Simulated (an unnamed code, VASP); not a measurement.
## Nb3Sn: VASP beside the unnamed code

```
Nb Sn
1.0
     5.94337    0.00000    0.00000
    -2.97168    5.14711    0.00000
     0.00000    0.00000    4.97347
Nb Sn
6 2
Direct
  0.84158 0.68315 0.25000
  0.15842 0.84158 0.75000
  0.31685 0.15842 0.25000
  0.15842 0.31685 0.75000
  0.84158 0.15842 0.25000
  0.68315 0.84158 0.75000
  0.33333 0.66667 0.25000
  0.66667 0.33333 0.75000
```

Alike in both runs: functional PBE; k mesh 3 × 3 × 4; occupations gaussian, width 0.1 eV; no spin polarisation.

The unnamed code relaxed the structure, and its values are those at the end. VASP's run is a single point on that final structure, the one shown.

|  | VASP | unnamed code |
| --- | --- | --- |
| version | VASP 6.6.1 | unnamed code |
| potentials or method | VASP PAW PBE potentials, release 64 (Nb_sv, Sn_d) | scalar-relativistic, plane waves, PAW |
| plane-wave cutoff (eV) | 520 | 420 |
| valence electrons in the cell | 106 | 106 |

```tsv
	VASP	unnamed code	unnamed code less VASP
gap on the k mesh at the Fermi level (eV)	none	none	-
pressure (GPa)	-0.2	0.0	+0.23
rms of the force components (eV/Å)	0.004	0.000	-0.0038
```

A gap of «none» marks a metal or a gap that the smearing closes.

The k mesh is coarse, so the values compare programs but aren't converged.

Time and hardware:

- unnamed code: 17 s of wall time on 1 thread of an Intel Xeon 6975P-C (Granite Rapids), started by `dft run input.yaml --threads 1 --pin off --max-ram 2560MiB --backend cpu --events-out ev --progress --plain --runs-dir out`.

Each run was timed once on a host shared with other jobs, which can slow it. The unnamed code's time covers its whole relaxation, of 6 steps. The unnamed code was a development build. These times show the scale of the cost.
